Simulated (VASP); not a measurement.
# BP (F-43m) in VASP: single point with r2SCAN

Aim: the single point of BP with r2SCAN.

All numbers are computed with VASP 6.6.1; they aren't measurements. Logs are shortened: lines on timing, memory, paths and dates and some standing lists are left out, and cuts for length are marked.

## Step 1: The cell of the first run

Symmetry: F-43m, No. 216, cubic system. The conventional cell has a = 4.548 Å, b = 4.548 Å, c = 4.548 Å, α = 90.00°, β = 90.00°, γ = 90.00°. B (site symmetry -43m) has 4 P at 1.97 Å within 2.6 Å. Within 2.6 Å of P (site symmetry -43m) lie 4 B at 1.97 Å.

## Step 2: Single point, r2SCAN

Input file POSCAR:

```
BP
1.0
    3.2162411312      0.0000000000      0.0000000000
    0.0000000000      4.5484518276      0.0000000000
    0.0000000000      0.0000000000      3.2162019679
B P
2 2
Direct
    0.0000000000      0.0000000000      0.0000000000
    0.5000000000      0.5000000000      0.5000000000
    0.0000000000      0.2500000000      0.5000000000
    0.5000000000      0.7500000000      0.0000000000
```

Input file INCAR.step1:

```
SYSTEM = BP
PREC = Accurate ; ENCUT = 550
ISMEAR = 0 ; SIGMA = 0.02
LREAL = .FALSE. ; LASPH = .TRUE.
NELM = 120 ; NBANDS = 16
GGA = PE ; ALGO = Normal
EDIFF = 1E-5 ; LWAVE = .TRUE.
LCHARG = .FALSE. ; GGA_COMPAT = .FALSE.
```

Input file INCAR.step2:

```
SYSTEM = BP
PREC = Accurate ; ENCUT = 550
EDIFF = 1E-6 ; ISMEAR = 0
SIGMA = 0.02 ; LREAL = .FALSE.
LASPH = .TRUE. ; NELM = 120
ALGO = Normal ; ISIF = 2
LWAVE = .FALSE. ; LCHARG = .TRUE.
METAGGA = R2SCAN ; LMIXTAU = .TRUE.
LELF = .TRUE. ; LVHAR = .TRUE.
NBANDS = 16 ; ISTART = 1
GGA_COMPAT = .FALSE.
```

Input file KPOINTS:

```
Automatic mesh
0
G
  8 6 8
  0 0 0
```

Potentials or basis: VASP PAW PBE potentials, release 64 (B, P).

Started as:

```console
$ cat potpaw_PBE.64/B/POTCAR potpaw_PBE.64/P/POTCAR > POTCAR
$ cp INCAR.step1 INCAR
$ mpirun -np 1 vasp_std > vasp.out
$ cp INCAR.step2 INCAR
$ mpirun -np 1 vasp_std > vasp.out
```

OUTCAR:

```text
SYSTEM = BP
   PREC = Accurate
   ENCUT = 550
   EDIFF = 1E-6
   ISMEAR = 0
   LREAL = .FALSE.
   LASPH = .TRUE.
   NELM = 120
   ISIF = 2
   METAGGA = R2SCAN
   ISTART = 1

 ion  position               nearest neighbor table
   1  0.000  0.000  0.000-   3 1.97   3 1.97   4 1.97   4 1.97
   2  0.500  0.500  0.500-   4 1.97   4 1.97   3 1.97   3 1.97
   3  0.000  0.250  0.500-   1 1.97   1 1.97   2 1.97   2 1.97
   4  0.500  0.750  0.000-   2 1.97   2 1.97   1 1.97   1 1.97

  LATTYP: Found a simple orthorhombic cell.
 ALAT       =     3.2162019679
 B/A-ratio  =     1.0000121769
 C/A-ratio  =     1.4142307831

  Lattice vectors:

 A1 = (   0.0000000000,   0.0000000000,   3.2162019679)
 A2 = (   3.2162411312,   0.0000000000,   0.0000000000)
 A3 = (   0.0000000000,   4.5484518276,   0.0000000000)

Analysis of symmetry for initial positions (statically):
=====================================================================
 Subroutine PRICEL returns following result:

  LATTYP: Found a face centered cubic cell.
 ALAT       =     4.5484518276

  Lattice vectors:

 A1 = (   3.2162411312,   0.0000000000,   0.0000000000)
 A2 = (   1.6081205656,   2.2742259138,  -1.6081009840)
 A3 = (   1.6081205656,   2.2742259138,   1.6081009840)

   2 primitive cells build up your supercell.

 Routine SETGRP: Setting up the symmetry group for a
 simple orthorhombic supercell.

 Subroutine GETGRP returns: Found  4 space group operations
 (whereof  4 operations were pure point group operations)
 out of a pool of  8 trial point group operations.

The static configuration has the point symmetry C_2v.

Analysis of symmetry for dynamics (positions and initial velocities):
=====================================================================
 Subroutine PRICEL returns following result:

  LATTYP: Found a face centered cubic cell.
 ALAT       =     4.5484518276

  Lattice vectors:

 A1 = (   3.2162411312,   0.0000000000,   0.0000000000)
 A2 = (   1.6081205656,   2.2742259138,  -1.6081009840)
 A3 = (   1.6081205656,   2.2742259138,   1.6081009840)

   2 primitive cells build up your supercell.

 Routine SETGRP: Setting up the symmetry group for a
 simple orthorhombic supercell.

 Subroutine GETGRP returns: Found  4 space group operations
 (whereof  4 operations were pure point group operations)
 out of a pool of  8 trial point group operations.

The dynamic configuration has the point symmetry C_2v.

 Subroutine INISYM returns: Found  4 space group operations
 (whereof  4 operations are pure point group operations),
 and found     2 'primitive' translations

----------------------------------------------------------------------------------------

                                     Primitive cell

  volume of cell :      23.5248

  direct lattice vectors                    reciprocal lattice vectors
     3.216241131  0.000000000  0.000000000     0.310921961 -0.219855027  0.000000000
     1.608120566  2.274225914 -1.608100984    -0.000000000  0.219855027 -0.310925747
     1.608120566  2.274225914  1.608100984    -0.000000000  0.219855027  0.310925747

  length of vectors
     3.216241131  3.216231340  3.216231340     0.380800077  0.380803169  0.380803169

  position of ions in fractional coordinates (direct lattice)
     0.000000000  0.000000000  0.000000000
     0.750000000  0.750000000  0.750000000

  ion indices of the primitive-cell ions
   primitive index   ion index
                 1           1
                 2           3

----------------------------------------------------------------------------------------

 KPOINTS: Automatic mesh

Automatic generation of k-mesh.
 Grid dimensions read from file:
 generate k-points for:    8    6    8

 Generating k-lattice:

  Cartesian coordinates                     Fractional coordinates (reciprocal lattice)
     0.038865245  0.000000000  0.000000000     0.125000000  0.000000000  0.000000000
     0.000000000  0.036642505  0.000000000     0.000000000  0.166666667  0.000000000
     0.000000000  0.000000000  0.038865718     0.000000000  0.000000000  0.125000000

  Length of vectors
     0.038865245  0.036642505  0.038865718

  Shift w.r.t. Gamma in fractional coordinates (k-lattice)
     0.000000000  0.000000000  0.000000000

 Subroutine IBZKPT returns following result:
 ===========================================

 Found    100 irreducible k-points:

 Following reciprocal coordinates:
            Coordinates               Weight
  0.000000  0.000000  0.000000      1.000000
  0.125000  0.000000  0.000000      2.000000
  0.250000  0.000000  0.000000      2.000000
  0.375000  0.000000  0.000000      2.000000
  0.500000  0.000000  0.000000      1.000000
  0.000000  0.166667  0.000000      2.000000
[... 16 lines left out ...]
  0.250000  0.000000  0.125000      4.000000
  0.375000  0.000000  0.125000      4.000000
 [... further k-points ...]
   k-points           NKPTS =    100   k-points in BZ     NKDIM =    100   number of bands    NBANDS=     16
   number of dos      NEDOS =    301   number of ions     NIONS =      4
   total plane-waves  NPLWV =  28224
   dimension x,y,z NGX =    28 NGY =   36 NGZ =   28
   dimension x,y,z NGXF=    56 NGYF=   72 NGZF=   56
   ions per type =               2   2
   NGX,Y,Z   is equivalent  to a cutoff of  14.47, 13.16, 14.47 a.u.
   NGXF,Y,Z  is equivalent  to a cutoff of  28.95, 26.32, 28.95 a.u.
 SYSTEM =  BP
   PREC   = accura    normal or accurate (medium, high low for compatibility)
   ISTART =      1    job   : 0-new  1-cont  2-samecut
   ICHARG =      0    charge: 1-file 2-atom 10-const
   ISPIN  =      1    spin polarized calculation?
   LNONCOLLINEAR =      F non collinear calculations
   LSORBIT =      F    spin-orbit coupling
   LASPH  =      T    aspherical Exc in radial PAW
   ENCUT  =  550.0 eV  40.42 Ry    6.36 a.u.   6.15  8.70  6.15*2*pi/ulx,y,z
   NELM   =    120;   NELMIN=  2; NELMDL=  0     # of ELM steps
   EDIFF  = 0.1E-05   stopping-criterion for ELM
   LREAL  =      F    real-space projection
   EDIFFG = 0.1E-04   stopping-criterion for IOM
   NSW    =      0    number of steps for IOM
   IBRION =     -1    ionic relax: 0-MD 1-quasi-New 2-CG
   NFREE  =      0    steps in history (QN), initial steepest desc. (CG)
   ISIF   =      2    stress and relaxation
   ISYM   =      2    0-nonsym 1-usesym 2-fastsym
   POTIM  = 0.5000    time-step for ionic-motion
   TEBEG  =    0.0;   TEEND  =   0.0 temperature during run
   PSTRESS=    0.0 pullay stress
   NELECT =      16.0000    total number of electrons
   NUPDOWN=      -1.0000    fix difference up-down
   EMIN   =  10.00;   EMAX   =-10.00  energy-range for DOS
   EFERMI =   0.00;   METHOD = LEGACY
   ISMEAR =     0;   SIGMA  =   0.02  broadening in eV -4-tet -1-fermi 0-gaus
   EFERMI_NEDOS =   21; number of points for ismear=-14 and -15
   IALGO  =     38    algorithm
   IMIX   =      4    mixing-type and parameters
     AMIX     =   0.40;   BMIX     =  1.00
     AMIX_MAG =   1.60;   BMIX_MAG =  1.00
  volume/ion in A,a.u.               =      11.76        79.38
  Fermi-wavevector in a.u.,A,eV,Ry     =   1.142693  2.159377 17.765778  1.305748
  Thomas-Fermi vector in A             =   2.279390
   LORBIT       =      0    0 simple, 1 ext, 2 COOP (PROOUT), +10 PAW based schemes
   METAGGA = R2SCAN    functional components
   LHFCALC =     F    Hartree Fock is set to
   AEXX    =    0.0000 exact exchange contribution
   IVDW    =     0    specifies the selected vdW correction
   LEPSILON=     F    determine dielectric tensor
   LRPA    =     F    only Hartree local field effects (RPA)
 non-spin polarized calculation
 Gauss-broadening in eV      SIGMA  =   0.02
  energy-cutoff  :      550.00
  volume of cell :       47.05
 maximum number of plane-waves:      1400
 NGX is ok and might be reduce to    28

 number of electron      16.0000000 magnetization

 Free energy of the ion-electron system (eV)
  ---------------------------------------------------
  ext. energy  EPLUGINS =         0.00000000
  ---------------------------------------------------
  free energy    TOTEN  =       -34.62141679 eV

  energy without entropy =      -34.62141679  energy(sigma->0) =      -34.62141679

 E-fermi :   7.4327     XC(G=0): -11.4696

 val. band max:        7.3068367369   @ k =   0.0000   0.0000   0.0000
 cond. band min:       8.7595687994   @ k =   0.0000   0.1667   0.0000
 fundamental gap:      1.4527320625
 Fermi energy:         7.4327099024

 k-point     1 :       0.0000    0.0000    0.0000
  band No.  band energies     occupation
      1      -8.8886      2.00000
      2      -3.7664      2.00000
      3      -1.7830      2.00000
      4       2.9883      2.00000
      5       2.9885      2.00000
      6       7.3067      2.00000
[... 8 lines left out ...]
     15      19.6591      0.00000
     16      19.9352      0.00000

 k-point     2 :       0.1250    0.0000    0.0000
  band No.  band energies     occupation
      1      -8.6924      2.00000
      2      -3.7074      2.00000
      3      -1.6665      2.00000
      4       2.0361      2.00000
      5       3.1519      2.00000
      6       6.1255      2.00000
[... 8 lines left out ...]
     15      18.8640      0.00000
     16      19.4678      0.00000

 k-point     3 :       0.2500    0.0000    0.0000
  band No.  band energies     occupation
      1      -8.1106      2.00000
      2      -3.7905      2.00000
      3      -1.3517      2.00000
      4       0.8542      2.00000
      5       3.6277      2.00000
      6       4.0960      2.00000
[... 8 lines left out ...]
     15      17.6245      0.00000
     16      17.6935      0.00000
[... 362 lines left out ...]
 k-point    23 :       0.2500    0.0000    0.1250
  band No.  band energies     occupation
      1      -7.9159      2.00000
      2      -3.6698      2.00000
      3      -1.3019      2.00000
      4       1.0230      2.00000
      5       2.6969      2.00000
      6       4.0539      2.00000
[... 8 lines left out ...]
     15      16.3840      0.00000
     16      17.1657      0.00000

 k-point    24 :       0.3750    0.0000    0.1250
  band No.  band energies     occupation
      1      -6.9768      2.00000
      2      -4.4544      2.00000
      3      -0.7080      2.00000
      4       1.0534      2.00000
      5       2.1093      2.00000
      6       3.3483      2.00000
[... 8 lines left out ...]
     15      15.5358      0.00000
     16      17.7136      0.00000

 [... further k-points ...]

------------------------ aborting loop because EDIFF is reached ----------------------------------------

  FORCE on cell =-STRESS in cart. coord.  units (eV):
  Direction    XX          YY          ZZ          XY          YZ          ZX
  --------------------------------------------------------------------------------------
  -------------------------------------------------------------------------------------
  Total       -0.5281452     -0.5411372     -0.5266422      0.0000000      0.0000000      0.0000000
  in kB      -17.9849143    -18.4273335    -17.9337333      0.0000000      0.0000000      0.0000000
  external PRESSURE =     -18.1153270 kB  Pullay stress =       0.0000000 kB

 VOLUME and BASIS-vectors are now :
 -----------------------------------------------------------------------------
  energy-cutoff  :      550.00
  volume of cell :       47.05
      direct lattice vectors                 reciprocal lattice vectors
     3.216241131  0.000000000  0.000000000     0.310921961  0.000000000  0.000000000
     0.000000000  4.548451828  0.000000000     0.000000000  0.219855027  0.000000000
     0.000000000  0.000000000  3.216201968     0.000000000  0.000000000  0.310925747

 POSITION                                       TOTAL-FORCE (eV/Angst)
 -----------------------------------------------------------------------------------
      0.00000      0.00000      0.00000        -0.000000     -0.000079     -0.000000
      1.60812      2.27423      1.60810         0.000000     -0.000079     -0.000000
      0.00000      1.13711      1.60810         0.000000      0.000079     -0.000000
      1.60812      3.41134      0.00000         0.000000      0.000079      0.000000
 -----------------------------------------------------------------------------------
    total drift:                               -0.000000      0.000000     -0.000000

  FREE ENERGIE OF THE ION-ELECTRON SYSTEM (eV)
  ---------------------------------------------------
  free  energy   TOTEN  =       -34.6214167885 eV

  energy  without entropy=      -34.6214167885  energy(sigma->0) =      -34.62141679
```

Run time: 4.4 min. Hardware: 1 thread of Intel Xeon 8481C, shared host; peak memory 0.21 GiB.

What came out:

* Free energy: -34.6214 eV
* Pressure: -1.8 GPa
* Band gap on the k mesh: 1.45 eV

Caveat: the PAW data sets were made with another functional, which shifts forces and pressure a little. A k mesh can miss the band edges.
